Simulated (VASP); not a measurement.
# Cd3SeS2 (I4mm) in VASP: single point with PBE

Aim: the single point of Cd3SeS2 with PBE.

All numbers are computed with VASP 6.6.1; they aren't measurements. Logs are shortened: lines on timing, memory, paths and dates and some standing lists are left out, and cuts for length are marked.

## (1) The cell of the first run

Symmetry: I4mm, No. 107, tetragonal system. The conventional cell has a = 5.626 Å, b = 5.626 Å, c = 10.144 Å, α = 90.00°, β = 90.00°, γ = 90.00°. Cd (site symmetry 2mm) has 2 S at 2.53 to 2.54 Å and 2 Se at 2.82 Å within 3.3 Å. Cd (site symmetry 4mm) has 1 Se at 2.62 Å and 4 S at 2.81 Å within 3.5 Å. Se (site symmetry 4mm) has 5 Cd at 2.62 to 2.82 Å within 3.5 Å. Within 3.3 Å of S (site symmetry 2mm) lie 4 Cd at 2.53 to 2.81 Å.

The cell was generated, and may not be a known phase.

## (2) Single point, PBE

Contents of INCAR:

```
SYSTEM = Cd3SeS2
PREC = Accurate
ENCUT = 500
EDIFF = 1E-6
ISMEAR = 0
SIGMA = 0.15
LREAL = .False.
LASPH = .True.
NELM = 120
ALGO = Normal
ISIF = 2
LWAVE = .False.
LCHARG = .False.
GGA = PE
NBANDS = 36
GGA_COMPAT = .False.
```

Contents of KPOINTS:

```
regular mesh
0
Gamma
  3 3 3
  0 0 0
```

Contents of POSCAR:

```
Cd3SeS2
1.0
   -2.8129392492      2.8129392492      5.0720518098
    2.8129392492     -2.8129392492      5.0720518098
    2.8129392492      2.8129392492     -5.0720518098
Cd Se S
3 1 2
Direct
    0.3729259367      0.8729259367      0.5000000000
    0.8729259367      0.3729259367      0.5000000000
    0.1290170878      0.1290170878      0.0000000000
    0.3876144379      0.3876144379      0.0000000000
    0.6232484305      0.1232484305      0.5000000000
    0.1232484305      0.6232484305      0.5000000000
```

Potentials or basis: VASP PAW PBE potentials, release 64 (Cd, Se, S).

Run with:

```bash
$ cat potpaw_PBE.64/Cd/POTCAR potpaw_PBE.64/Se/POTCAR potpaw_PBE.64/S/POTCAR > POTCAR
$ mpirun -np 1 vasp_std > vasp.out
```

OUTCAR:

```text
SYSTEM = Cd3SeS2
   PREC = Accurate
   ENCUT = 500
   EDIFF = 1E-6
   ISMEAR = 0
   LREAL = .False.
   LASPH = .True.
   NELM = 120
   ISIF = 2
   GGA = PE

 ion  position               nearest neighbor table
   1  0.373  0.873  0.500-   6 2.53   5 2.54   4 2.82   4 2.82   3 3.75   3 3.75
   2  0.873  0.373  0.500-   5 2.53   6 2.54   4 2.82   4 2.82   3 3.75   3 3.75
   3  0.129  0.129  0.000-   4 2.62   5 2.81   6 2.81   6 2.81   5 2.81   1 3.75   2 3.75   1 3.75
                             2 3.75
   4  0.388  0.388  0.000-   3 2.62   2 2.82   1 2.82   1 2.82   2 2.82
   5  0.623  0.123  0.500-   2 2.53   1 2.54   3 2.81   3 2.81
   6  0.123  0.623  0.500-   1 2.53   2 2.54   3 2.81   3 2.81

  LATTYP: Found a body centered tetragonal cell.
 ALAT       =     5.6258784984
 C/A-ratio  =     1.8031145931

  Lattice vectors:

 A1 = (  -2.8129392492,   2.8129392492,   5.0720518098)
 A2 = (   2.8129392492,  -2.8129392492,   5.0720518098)
 A3 = (   2.8129392492,   2.8129392492,  -5.0720518098)

Analysis of symmetry for initial positions (statically):
=====================================================================
 Subroutine PRICEL returns:
 Original cell was already a primitive cell.

 Routine SETGRP: Setting up the symmetry group for a
 body centered tetragonal supercell.

 Subroutine GETGRP returns: Found  8 space group operations
 (whereof  8 operations were pure point group operations)
 out of a pool of 16 trial point group operations.

The static configuration has the point symmetry C_4v.

Analysis of symmetry for dynamics (positions and initial velocities):
=====================================================================
 Subroutine PRICEL returns:
 Original cell was already a primitive cell.

 Routine SETGRP: Setting up the symmetry group for a
 body centered tetragonal supercell.

 Subroutine GETGRP returns: Found  8 space group operations
 (whereof  8 operations were pure point group operations)
 out of a pool of 16 trial point group operations.

The dynamic configuration has the point symmetry C_4v.

 Subroutine INISYM returns: Found  8 space group operations
 (whereof  8 operations are pure point group operations),
 and found     1 'primitive' translations

----------------------------------------------------------------------------------------

                                     Primitive cell

  volume of cell :     160.5330

  direct lattice vectors                    reciprocal lattice vectors
    -2.812939249  2.812939249  5.072051810     0.000000000  0.177750017  0.098579435
     2.812939249 -2.812939249  5.072051810     0.177750017  0.000000000  0.098579435
     2.812939249  2.812939249 -5.072051810     0.177750017  0.177750017  0.000000000

  length of vectors
     6.446003723  6.446003723  6.446003723     0.203255931  0.203255931  0.251376485

  position of ions in fractional coordinates (direct lattice)
     0.372925937  0.872925937  0.500000000
     0.872925937  0.372925937  0.500000000
     0.129017088  0.129017088  0.000000000
     0.387614438  0.387614438  0.000000000
     0.623248430  0.123248430  0.500000000
     0.123248430  0.623248430  0.500000000

  ion indices of the primitive-cell ions
   primitive index   ion index
                 1           1
                 2           2
                 3           3
                 4           4
                 5           5
                 6           6

----------------------------------------------------------------------------------------

 KPOINTS: regular mesh

Automatic generation of k-mesh.
 Grid dimensions read from file:
 generate k-points for:    3    3    3

 Generating k-lattice:

  Cartesian coordinates                     Fractional coordinates (reciprocal lattice)
     0.000000000  0.059250006  0.032859812     0.333333333  0.000000000 -0.000000000
     0.059250006  0.000000000  0.032859812     0.000000000  0.333333333 -0.000000000
     0.059250006  0.059250006  0.000000000     0.000000000  0.000000000  0.333333333

  Length of vectors
     0.067751977  0.067751977  0.083792162

  Shift w.r.t. Gamma in fractional coordinates (k-lattice)
     0.000000000  0.000000000  0.000000000

 Subroutine IBZKPT returns following result:
 ===========================================

 Found      6 irreducible k-points:

 Following reciprocal coordinates:
            Coordinates               Weight
  0.000000  0.000000  0.000000      1.000000
  0.333333  0.000000  0.000000      8.000000
  0.333333  0.333333  0.000000      8.000000
 -0.333333  0.333333  0.000000      4.000000
 -0.333333  0.333333  0.333333      4.000000
 -0.333333 -0.333333  0.333333      2.000000
   k-points           NKPTS =      6   k-points in BZ     NKDIM =      6   number of bands    NBANDS=     36
   number of dos      NEDOS =    301   number of ions     NIONS =      6
   total plane-waves  NPLWV = 110592
   dimension x,y,z NGX =    48 NGY =   48 NGZ =   48
   dimension x,y,z NGXF=    96 NGYF=   96 NGZF=   96
   ions per type =               3   1   2
   NGX,Y,Z   is equivalent  to a cutoff of  12.38, 12.38, 12.38 a.u.
   NGXF,Y,Z  is equivalent  to a cutoff of  24.76, 24.76, 24.76 a.u.
 SYSTEM =  Cd3SeS2
   PREC   = accura    normal or accurate (medium, high low for compatibility)
   ISTART =      0    job   : 0-new  1-cont  2-samecut
   ICHARG =      2    charge: 1-file 2-atom 10-const
   ISPIN  =      1    spin polarized calculation?
   LNONCOLLINEAR =      F non collinear calculations
   LSORBIT =      F    spin-orbit coupling
   LASPH  =      T    aspherical Exc in radial PAW
   ENCUT  =  500.0 eV  36.75 Ry    6.06 a.u.  11.75 11.75 11.75*2*pi/ulx,y,z
   NELM   =    120;   NELMIN=  2; NELMDL= -5     # of ELM steps
   EDIFF  = 0.1E-05   stopping-criterion for ELM
   LREAL  =      F    real-space projection
   EDIFFG = 0.1E-04   stopping-criterion for IOM
   NSW    =      0    number of steps for IOM
   IBRION =     -1    ionic relax: 0-MD 1-quasi-New 2-CG
   NFREE  =      0    steps in history (QN), initial steepest desc. (CG)
   ISIF   =      2    stress and relaxation
   ISYM   =      2    0-nonsym 1-usesym 2-fastsym
   POTIM  = 0.5000    time-step for ionic-motion
   TEBEG  =    0.0;   TEEND  =   0.0 temperature during run
   PSTRESS=    0.0 pullay stress
   NELECT =      54.0000    total number of electrons
   NUPDOWN=      -1.0000    fix difference up-down
   EMIN   =  10.00;   EMAX   =-10.00  energy-range for DOS
   EFERMI =   0.00;   METHOD = LEGACY
   ISMEAR =     0;   SIGMA  =   0.15  broadening in eV -4-tet -1-fermi 0-gaus
   EFERMI_NEDOS =   21; number of points for ismear=-14 and -15
   IALGO  =     38    algorithm
   IMIX   =      4    mixing-type and parameters
     AMIX     =   0.40;   BMIX     =  1.00
     AMIX_MAG =   1.60;   BMIX_MAG =  1.00
  volume/ion in A,a.u.               =      26.76       180.56
  Fermi-wavevector in a.u.,A,eV,Ry     =   1.138548  2.151543 17.637113  1.296291
  Thomas-Fermi vector in A             =   2.275252
   LORBIT       =      0    0 simple, 1 ext, 2 COOP (PROOUT), +10 PAW based schemes
   GGA     = PE    functional components
   LHFCALC =     F    Hartree Fock is set to
   AEXX    =    0.0000 exact exchange contribution
   IVDW    =     0    specifies the selected vdW correction
   LEPSILON=     F    determine dielectric tensor
   LRPA    =     F    only Hartree local field effects (RPA)
 non-spin polarized calculation
 Gauss-broadening in eV      SIGMA  =   0.15
  energy-cutoff  :      500.00
  volume of cell :      160.53
 maximum number of plane-waves:      4115
   NGX = 23   NGY = 23   NGZ = 23

 number of electron      53.9999998 magnetization

 Free energy of the ion-electron system (eV)
  ---------------------------------------------------
  ext. energy  EPLUGINS =         0.00000000
  ---------------------------------------------------
  free energy    TOTEN  =       -14.90723974 eV

  energy without entropy =      -14.89361448  energy(sigma->0) =      -14.90042711

 E-fermi :   1.3889     XC(G=0):  -9.0057

 val. band max:        1.2860404230   @ k =  -0.3333   0.3333   0.0000
 cond. band min:       2.1607592439   @ k =  -0.3333  -0.3333   0.3333
 fundamental gap:      0.8747188209
 Fermi energy:         1.3889073731

 k-point     1 :       0.0000    0.0000    0.0000
  band No.  band energies     occupation
      1     -11.4752      2.00000
      2     -10.6289      2.00000
      3     -10.0922      2.00000
      4      -7.3114      2.00000
      5      -7.0397      2.00000
      6      -6.9552      2.00000
[... 28 lines left out ...]
     35       8.3004      0.00000
     36       8.7878      0.00000

 k-point     2 :       0.3333    0.0000    0.0000
  band No.  band energies     occupation
      1     -11.2695      2.00000
      2     -10.5480      2.00000
      3     -10.2486      2.00000
      4      -7.1229      2.00000
      5      -7.0488      2.00000
      6      -6.9878      2.00000
[... 28 lines left out ...]
     35       8.6727      0.00000
     36       8.7081      0.00000

 k-point     3 :       0.3333    0.3333    0.0000
  band No.  band energies     occupation
      1     -11.0786      2.00000
      2     -10.4790      2.00000
      3     -10.3244      2.00000
      4      -7.1468      2.00000
      5      -7.0979      2.00000
      6      -7.0431      2.00000
[... 28 lines left out ...]
     35       7.6734      0.00000
     36       8.0984      0.00000

 k-point     4 :      -0.3333    0.3333    0.0000
  band No.  band energies     occupation
      1     -11.1413      2.00000
      2     -10.5757      2.00000
      3     -10.1121      2.00000
      4      -7.3482      2.00000
      5      -7.0796      2.00000
      6      -7.0661      2.00000
[... 28 lines left out ...]
     35       7.7689      0.00000
     36       8.1925      0.00000

 k-point     5 :      -0.3333    0.3333    0.3333
  band No.  band energies     occupation
      1     -11.1843      2.00000
      2     -10.5731      2.00000
      3     -10.3026      2.00000
      4      -7.3471      2.00000
      5      -7.0516      2.00000
      6      -6.9883      2.00000
[... 28 lines left out ...]
     35       8.3784      0.00000
     36       8.4087      0.00000

 k-point     6 :      -0.3333   -0.3333    0.3333
  band No.  band energies     occupation
      1     -11.3205      2.00000
      2     -10.5097      2.00000
      3     -10.4460      2.00000
      4      -7.1573      2.00000
      5      -7.0335      2.00000
      6      -6.9576      2.00000
[... 28 lines left out ...]
     35       8.1540      0.00000
     36       8.5991      0.00000

------------------------ aborting loop because EDIFF is reached ----------------------------------------

  FORCE on cell =-STRESS in cart. coord.  units (eV):
  Direction    XX          YY          ZZ          XY          YZ          ZX
  --------------------------------------------------------------------------------------
  -------------------------------------------------------------------------------------
  Total       -0.3000853     -0.3000853      0.9495996      0.0000000     -0.0000000      0.0000000
  in kB       -2.9949590     -2.9949590      9.4773458      0.0000000     -0.0000000      0.0000000
  external PRESSURE =       1.1624760 kB  Pullay stress =       0.0000000 kB

 VOLUME and BASIS-vectors are now :
 -----------------------------------------------------------------------------
  energy-cutoff  :      500.00
  volume of cell :      160.53
      direct lattice vectors                 reciprocal lattice vectors
    -2.812939249  2.812939249  5.072051810     0.000000000  0.177750017  0.098579435
     2.812939249 -2.812939249  5.072051810     0.177750017  0.000000000  0.098579435
     2.812939249  2.812939249 -5.072051810     0.177750017  0.177750017  0.000000000

 POSITION                                       TOTAL-FORCE (eV/Angst)
 -----------------------------------------------------------------------------------
      2.81294     -0.00000      3.78300         0.000000     -0.000000     -0.045733
     -0.00000      2.81294      3.78300        -0.000000      0.000000     -0.045733
      0.00000      0.00000      1.30876         0.000000      0.000000     -0.114992
      0.00000      0.00000      3.93200         0.000000      0.000000      0.118891
      0.00000      2.81294      1.25024        -0.000000      0.000000      0.043784
      2.81294      0.00000      1.25024         0.000000     -0.000000      0.043784
 -----------------------------------------------------------------------------------
    total drift:                                0.000000      0.000000     -0.000776

  FREE ENERGIE OF THE ION-ELECTRON SYSTEM (eV)
  ---------------------------------------------------
  free  energy   TOTEN  =       -14.9072397443 eV

  energy  without entropy=      -14.8936144815  energy(sigma->0) =      -14.90042711
```

It took 60 s on 1 thread of Intel Xeon 8481C, shared host; peak memory 0.32 GiB.

What came out:

* Free energy: -14.9072 eV
* Pressure: 0.1 GPa
* Largest force: 0.119 eV/Å
* Band gap on the k mesh: zero (bands 27 and 28 overlap by 0.49 eV)

Forces in eV/Å, atoms in the order of the input:
```
Cd   0.000  0.000 -0.046
Cd   0.000  0.000 -0.046
Cd   0.000  0.000 -0.115
Se   0.000  0.000  0.119
S    0.000  0.000  0.044
S    0.000  0.000  0.044
```

Caveat: the k points lie up to 0.43 Å⁻¹ apart; semilocal functionals underestimate gaps, and a narrow one can read as zero.

The gap in the log of VASP goes by the Fermi energy; the results here count the filled bands.